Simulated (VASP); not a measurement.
# Pd in VASP: a series of runs

The runs below take Pd through single point, with PBE.

Program: VASP 6.6.1. These are calculated values, not measurements. Logs are shortened: lines on timing, memory, paths and dates and some standing lists are left out, and cuts for length are marked.

## 1. The cell of the first run

It takes space group Pm-3m (No. 221, cubic). The conventional cell has a = 2.647 Å, b = 2.647 Å, c = 2.647 Å, α = 90.00°, β = 90.00°, γ = 90.00°. Within 3.5 Å of Pd (site symmetry m-3m) lie 6 Pd at 2.65 Å.

## 2. Single point, PBE (volume scaled by 1.04)

The input, INCAR:

```
ALGO = Normal
EDIFF = 1E-6
ENCUT = 520
GGA = PE
ISIF = 2
ISMEAR = -1
LASPH = True
LCHARG = False
LREAL = False
LWAVE = False
NBANDS = 11
NELM = 60
PREC = Accurate
SIGMA = 0.03
```

The input, KPOINTS:

```
k-points
0
Gamma
  13 13 13
```

The input, POSCAR:

```
Pd
1.0
    2.6473055650      0.0000000000      0.0000000000
    0.0000000000      2.6473055650      0.0000000000
    0.0000000000      0.0000000000      2.6473055650
Pd
1
Direct
    0.0000000000      0.0000000000      0.0000000000
```

Potentials or basis: VASP PAW PBE potentials, release 64 (Pd).

On the command line:

```console
$ cat potpaw_PBE.64/Pd/POTCAR > POTCAR
$ mpirun -np 1 vasp_std > vasp.out
```

OUTCAR:

```text
EDIFF = 1E-6
   ENCUT = 520
   GGA = PE
   ISIF = 2
   ISMEAR = -1
   LASPH = True
   LREAL = False
   NELM = 60
   PREC = Accurate

 ion  position               nearest neighbor table
   1  0.000  0.000  0.000-

  LATTYP: Found a simple cubic cell.
 ALAT       =     2.6473055650

  Lattice vectors:

 A1 = (   2.6473055650,   0.0000000000,   0.0000000000)
 A2 = (   0.0000000000,   2.6473055650,   0.0000000000)
 A3 = (   0.0000000000,   0.0000000000,   2.6473055650)

Analysis of symmetry for initial positions (statically):
=====================================================================
 Subroutine PRICEL returns:
 Original cell was already a primitive cell.

 Routine SETGRP: Setting up the symmetry group for a
 simple cubic supercell.

 Subroutine GETGRP returns: Found 48 space group operations
 (whereof 48 operations were pure point group operations)
 out of a pool of 48 trial point group operations.

The static configuration has the point symmetry O_h .

Analysis of symmetry for dynamics (positions and initial velocities):
=====================================================================
 Subroutine PRICEL returns:
 Original cell was already a primitive cell.

 Routine SETGRP: Setting up the symmetry group for a
 simple cubic supercell.

 Subroutine GETGRP returns: Found 48 space group operations
 (whereof 48 operations were pure point group operations)
 out of a pool of 48 trial point group operations.

The dynamic configuration has the point symmetry O_h .

 Subroutine INISYM returns: Found 48 space group operations
 (whereof 48 operations are pure point group operations),
 and found     1 'primitive' translations

----------------------------------------------------------------------------------------

                                     Primitive cell

  volume of cell :      18.5529

  direct lattice vectors                    reciprocal lattice vectors
     2.647305565  0.000000000  0.000000000     0.377742567  0.000000000  0.000000000
     0.000000000  2.647305565  0.000000000     0.000000000  0.377742567  0.000000000
     0.000000000  0.000000000  2.647305565     0.000000000  0.000000000  0.377742567

  length of vectors
     2.647305565  2.647305565  2.647305565     0.377742567  0.377742567  0.377742567

  position of ions in fractional coordinates (direct lattice)
     0.000000000  0.000000000  0.000000000

  ion indices of the primitive-cell ions
   primitive index   ion index
                 1           1

----------------------------------------------------------------------------------------

 KPOINTS: k-points

Automatic generation of k-mesh.
 Grid dimensions read from file:
 generate k-points for:   13   13   13

 Generating k-lattice:

  Cartesian coordinates                     Fractional coordinates (reciprocal lattice)
     0.029057121  0.000000000  0.000000000     0.076923077  0.000000000  0.000000000
     0.000000000  0.029057121  0.000000000     0.000000000  0.076923077  0.000000000
     0.000000000  0.000000000  0.029057121     0.000000000  0.000000000  0.076923077

  Length of vectors
     0.029057121  0.029057121  0.029057121

  Shift w.r.t. Gamma in fractional coordinates (k-lattice)
     0.000000000  0.000000000  0.000000000

 Subroutine IBZKPT returns following result:
 ===========================================

 Found     84 irreducible k-points:

 Following reciprocal coordinates:
            Coordinates               Weight
  0.000000  0.000000  0.000000      1.000000
  0.076923  0.000000  0.000000      6.000000
  0.153846  0.000000  0.000000      6.000000
  0.230769  0.000000  0.000000      6.000000
  0.307692  0.000000  0.000000      6.000000
  0.384615  0.000000  0.000000      6.000000
[... 16 lines left out ...]
  0.307692  0.307692  0.000000     12.000000
  0.384615  0.307692  0.000000     24.000000
 [... further k-points ...]
   k-points           NKPTS =     84   k-points in BZ     NKDIM =     84   number of bands    NBANDS=     11
   number of dos      NEDOS =    301   number of ions     NIONS =      1
   total plane-waves  NPLWV =   8000
   dimension x,y,z NGX =    20 NGY =   20 NGZ =   20
   dimension x,y,z NGXF=    40 NGYF=   40 NGZF=   40
   ions per type =               1
   NGX,Y,Z   is equivalent  to a cutoff of  12.56, 12.56, 12.56 a.u.
   NGXF,Y,Z  is equivalent  to a cutoff of  25.12, 25.12, 25.12 a.u.
 SYSTEM =  unknown system
   PREC   = accura    normal or accurate (medium, high low for compatibility)
   ISTART =      0    job   : 0-new  1-cont  2-samecut
   ICHARG =      2    charge: 1-file 2-atom 10-const
   ISPIN  =      1    spin polarized calculation?
   LNONCOLLINEAR =      F non collinear calculations
   LSORBIT =      F    spin-orbit coupling
   LASPH  =      T    aspherical Exc in radial PAW
   ENCUT  =  520.0 eV  38.22 Ry    6.18 a.u.   4.92  4.92  4.92*2*pi/ulx,y,z
   NELM   =     60;   NELMIN=  2; NELMDL= -5     # of ELM steps
   EDIFF  = 0.1E-05   stopping-criterion for ELM
   LREAL  =      F    real-space projection
   EDIFFG = 0.1E-04   stopping-criterion for IOM
   NSW    =      0    number of steps for IOM
   IBRION =     -1    ionic relax: 0-MD 1-quasi-New 2-CG
   NFREE  =      0    steps in history (QN), initial steepest desc. (CG)
   ISIF   =      2    stress and relaxation
   ISYM   =      2    0-nonsym 1-usesym 2-fastsym
   POTIM  = 0.5000    time-step for ionic-motion
   TEBEG  =    0.0;   TEEND  =   0.0 temperature during run
   PSTRESS=    0.0 pullay stress
   NELECT =      10.0000    total number of electrons
   NUPDOWN=      -1.0000    fix difference up-down
   EMIN   =  10.00;   EMAX   =-10.00  energy-range for DOS
   EFERMI =   0.00;   METHOD = LEGACY
   ISMEAR =    -1;   SIGMA  =   0.03  broadening in eV -4-tet -1-fermi 0-gaus
   EFERMI_NEDOS =   21; number of points for ismear=-14 and -15
   IALGO  =     38    algorithm
   IMIX   =      4    mixing-type and parameters
     AMIX     =   0.40;   BMIX     =  1.00
     AMIX_MAG =   1.60;   BMIX_MAG =  1.00
  volume/ion in A,a.u.               =      18.55       125.20
  Fermi-wavevector in a.u.,A,eV,Ry     =   1.332306  2.517694 24.150888  1.775040
  Thomas-Fermi vector in A             =   2.461251
   LORBIT       =      0    0 simple, 1 ext, 2 COOP (PROOUT), +10 PAW based schemes
   GGA     = PE    functional components
   LHFCALC =     F    Hartree Fock is set to
   AEXX    =    0.0000 exact exchange contribution
   IVDW    =     0    specifies the selected vdW correction
   LEPSILON=     F    determine dielectric tensor
   LRPA    =     F    only Hartree local field effects (RPA)
 non-spin polarized calculation
  energy-cutoff  :      520.00
  volume of cell :       18.55
 maximum number of plane-waves:       513
 NGX is ok and might be reduce to    20
   NGX =  9   NGY =  9   NGZ =  9

 number of electron      10.0000000 magnetization

 number of electron       9.9999996 magnetization

 Free energy of the ion-electron system (eV)
  ---------------------------------------------------
  ext. energy  EPLUGINS =         0.00000000
  ---------------------------------------------------
  free energy    TOTEN  =        -4.70645583 eV

  energy without entropy =       -4.70168152  energy(sigma->0) =       -4.70406868

 E-fermi :   6.6179     XC(G=0): -11.6735

 val. band max:        6.6171589871   @ k =   0.3077   0.0769   0.0000
 cond. band min:       6.6206203060   @ k =   0.0769   0.0000   0.0000
 fundamental gap:      0.0034613189
 Fermi energy:         6.6178962811

 k-point     1 :       0.0000    0.0000    0.0000
  band No.  band energies     occupation
      1       0.9683      2.00000
      2       2.4121      2.00000
      3       2.4121      2.00000
      4       6.6131      1.07955
      5       6.6131      1.07955
      6       6.6131      1.07955
      7      22.7740      0.00000
      8      22.7740      0.00000
      9      22.7740      0.00000
     10      28.8464      0.00000
     11      28.8904      0.00000

 k-point     2 :       0.0769    0.0000    0.0000
  band No.  band energies     occupation
      1       1.1148      2.00000
      2       2.4359      2.00000
      3       2.5259      2.00000
      4       6.5199      1.92643
      5       6.5199      1.92643
      6       6.6206      0.95463
      7      21.5813      0.00000
      8      23.0145      0.00000
      9      23.0145      0.00000
     10      28.5310      0.00000
     11      28.9194      0.00000

 k-point     3 :       0.1538    0.0000    0.0000
  band No.  band energies     occupation
      1       1.5017      2.00000
      2       2.5025      2.00000
      3       2.8968      2.00000
      4       6.2707      1.99998
      5       6.2707      1.99998
      6       6.6414      0.62683
      7      19.3391      0.00000
      8      23.6992      0.00000
      9      23.6992      0.00000
     10      27.7411      0.00000
     11      28.8629      0.00000

 k-point     4 :       0.2308    0.0000    0.0000
  band No.  band energies     occupation
      1       1.9832      2.00000
      2       2.5983      2.00000
      3       3.6008      2.00000
      4       5.9394      2.00000
      5       5.9394      2.00000
      6       6.6709      0.29190
      7      17.0032      0.00000
      8      24.7341      0.00000
      9      24.7341      0.00000
     10      26.7765      0.00000
     11      28.6866      0.00000

 k-point     5 :       0.3077    0.0000    0.0000
  band No.  band energies     occupation
      1       2.4207      2.00000
      2       2.7024      2.00000
      3       4.6530      2.00000
      4       5.6096      2.00000
      5       5.6096      2.00000
      6       6.7024      0.11294
      7      14.8029      0.00000
      8      25.8808      0.00000
      9      25.9959      0.00000
     10      25.9959      0.00000
     11      28.3284      0.00000
[... 211 lines left out ...]
 k-point    21 :       0.3846    0.2308    0.0000
  band No.  band energies     occupation
      1       3.0153      2.00000
      2       3.5121      2.00000
      3       4.5733      2.00000
      4       5.4588      2.00000
      5       6.1184      2.00000
      6       7.5713      0.00000
      7      13.7241      0.00000
      8      20.7510      0.00000
      9      25.0491      0.00000
     10      27.8779      0.00000
     11      29.3813      0.00000

 k-point    22 :       0.4615    0.2308    0.0000
  band No.  band energies     occupation
      1       3.1093      2.00000
      2       3.4482      2.00000
      3       4.6291      2.00000
      4       5.3240      2.00000
      5       6.1395      2.00000
      6       9.1093      0.00000
      7      11.8475      0.00000
      8      22.0115      0.00000
      9      23.6172      0.00000
     10      27.3029      0.00000
     11      30.8083      0.00000

 k-point    23 :       0.3077    0.3077    0.0000
  band No.  band energies     occupation
      1       2.9958      2.00000
      2       3.3422      2.00000
      3       5.0985      2.00000
      4       5.7195      2.00000
      5       5.8122      2.00000
      6       6.9846      0.00001
      7      15.6642      0.00000
      8      18.4816      0.00000
      9      25.0249      0.00000
     10      28.6520      0.00000
     11      29.1922      0.00000

 k-point    24 :       0.3846    0.3077    0.0000
  band No.  band energies     occupation
      1       3.0092      2.00000
      2       3.2029      2.00000
      3       5.5174      2.00000
      4       5.5479      2.00000
      5       5.8155      2.00000
      6       8.2942      0.00000
      7      14.0693      0.00000
      8      19.0078      0.00000
      9      23.3624      0.00000
     10      28.3744      0.00000
     11      30.4188      0.00000

 [... further k-points ...]

------------------------ aborting loop because EDIFF is reached ----------------------------------------

  FORCE on cell =-STRESS in cart. coord.  units (eV):
  Direction    XX          YY          ZZ          XY          YZ          ZX
  --------------------------------------------------------------------------------------
  -------------------------------------------------------------------------------------
  Total       -0.5280942     -0.5280942     -0.5280942      0.0000000      0.0000000      0.0000000
  in kB      -45.6047202    -45.6047202    -45.6047202      0.0000000      0.0000000      0.0000000
  external PRESSURE =     -45.6047202 kB  Pullay stress =       0.0000000 kB

 VOLUME and BASIS-vectors are now :
 -----------------------------------------------------------------------------
  energy-cutoff  :      520.00
  volume of cell :       18.55
      direct lattice vectors                 reciprocal lattice vectors
     2.647305565  0.000000000  0.000000000     0.377742567  0.000000000  0.000000000
     0.000000000  2.647305565  0.000000000     0.000000000  0.377742567  0.000000000
     0.000000000  0.000000000  2.647305565     0.000000000  0.000000000  0.377742567

 POSITION                                       TOTAL-FORCE (eV/Angst)
 -----------------------------------------------------------------------------------
      0.00000      0.00000      0.00000         0.000000      0.000000      0.000000
 -----------------------------------------------------------------------------------
    total drift:                                0.000000      0.000000      0.000000

  FREE ENERGIE OF THE ION-ELECTRON SYSTEM (eV)
  ---------------------------------------------------
  free  energy   TOTEN  =        -4.7064558329 eV

  energy  without entropy=       -4.7016815186  energy(sigma->0) =       -4.70406868
```

Wall time 16 s (1 thread of Intel Xeon 8259CL, shared host); peak memory 0.13 GiB.

Results:

```yaml
Free_energy: -4.7065 eV
Pressure: -4.6 GPa
Band_gap_on_the_k_mesh: zero (band 5 reaches 7.61 eV, above the bottom of band 6 at 6.06 eV)
```

Levels at points of the mesh, in eV from the Fermi level:
| k point | band 3 | band 4 | band 5 | band 6 | band 7 | band 8 |
| --- | --- | --- | --- | --- | --- | --- |
| (0.00, 0.00, 0.00) | -4.21 | 0.00 | 0.00 | 0.00 | 16.16 | 16.16 |

## 3. Single point, PBE (z stretched by -2 % at fixed volume)

The input, INCAR:

```
ALGO = Normal
EDIFF = 1E-7
ENCUT = 520
GGA = PE
ISIF = 2
ISMEAR = -1
LASPH = T
LCHARG = F
LREAL = F
LWAVE = F
NBANDS = 11
NELM = 60
PREC = Accurate
SIGMA = 0.03
```

KPOINTS is that of step 2.

The input, POSCAR:

```
Pd
1.0
    2.6394488800      0.0000000000      0.0000000000
    0.0000000000      2.6394488800      0.0000000000
    0.0000000000      0.0000000000      2.5606626606
Pd
1
Direct
    0.0000000000      0.0000000000      0.0000000000
```

Potentials or basis: VASP PAW PBE potentials, release 64 (Pd).

On the command line:

```console
$ cat potpaw_PBE.64/Pd/POTCAR > POTCAR
$ mpirun -np 1 vasp_std > vasp.out
```

Run time: 14 s. Hardware: 1 thread of AMD EPYC 9R45 (Zen 5), shared host; peak memory 0.12 GiB.

The run converged. Its results:

```yaml
Free_energy: -4.7079 eV
Pressure: 0.0 GPa
Band_gap_on_the_k_mesh: zero (band 5 reaches 8.32 eV, above the bottom of band 6 at 6.54 eV)
```

Stress tensor (GPa, compression positive):
```
-2.91  0.00  0.00
 0.00 -2.91  0.00
 0.00  0.00  5.70
```

Levels at points of the mesh, in eV from the Fermi level:
```csv
k point,band 3,band 4,band 5,band 6,band 7,band 8
"(0.00, 0.00, 0.00)",-4.38,-0.08,0.04,0.04,16.01,16.01
```

## 4. Single point, PBE (z stretched by -1 % at fixed volume)

The input, INCAR:

```
PREC = Accurate ; ENCUT = 520
EDIFF = 1E-6 ; ISMEAR = -1
SIGMA = 0.03 ; LREAL = False
LASPH = True ; NELM = 100
ALGO = Normal ; ISIF = 2
LWAVE = False ; LCHARG = False
GGA = PE ; NBANDS = 11
```

The input, KPOINTS:

```
Automatic mesh
0
Gamma
  13 13 13
```

The input, POSCAR:

```
Pd
1.0
    2.6260844960      0.0000000000      0.0000000000
    0.0000000000      2.6260844960      0.0000000000
    0.0000000000      0.0000000000      2.5867918714
Pd
1
Direct
    0.0000000000      0.0000000000      0.0000000000
```

On the command line:

```console
$ cat potpaw_PBE.64/Pd/POTCAR > POTCAR
$ mpirun -np 1 vasp_std > vasp.out
```

Wall time 13 s (1 thread of AMD EPYC 9R45 (Zen 5), shared host); peak memory 0.12 GiB.

Results (log left out):

| Item | Value |
| --- | --- |
| Free energy | -4.7151 eV |
| Pressure | -0.3 GPa |
| Band gap on the k mesh | zero (band 5 reaches 8.27 eV, above the bottom of band 6 at 6.55 eV) |

Stress tensor (GPa, compression positive):
```
-1.67  0.00  0.00
 0.00 -1.67  0.00
 0.00  0.00  2.53
```

Levels at points of the mesh, in eV from the Fermi level:
| k point | band 2 | band 3 | band 4 | band 5 | band 6 | band 7 | band 8 | band 9 |
| --- | --- | --- | --- | --- | --- | --- | --- | --- |
| (0.00, 0.00, 0.00) | -4.51 | -4.42 | -0.04 | 0.02 | 0.02 | 16.23 | 16.23 | 16.87 |

## 5. Summary

```csv
cell,gap on the mesh (eV),pressure (GPa)
"a = 2.647 Å, 1 atom",none,-4.6
"a = 2.639, b = 2.639, c = 2.561 Å, 1 atom",none,0.0
"a = 2.626, b = 2.626, c = 2.587 Å, 1 atom",none,-0.3
```

Alike in all rows: task single point; level PBE; potentials or basis VASP PAW PBE potentials, release 64 (Pd); no spin polarisation; k mesh 13 × 13 × 13; cutoff (eV) 520; smearing fermi-dirac 0.03 eV.

Absolute energies hang on the potentials; compare differences alone.
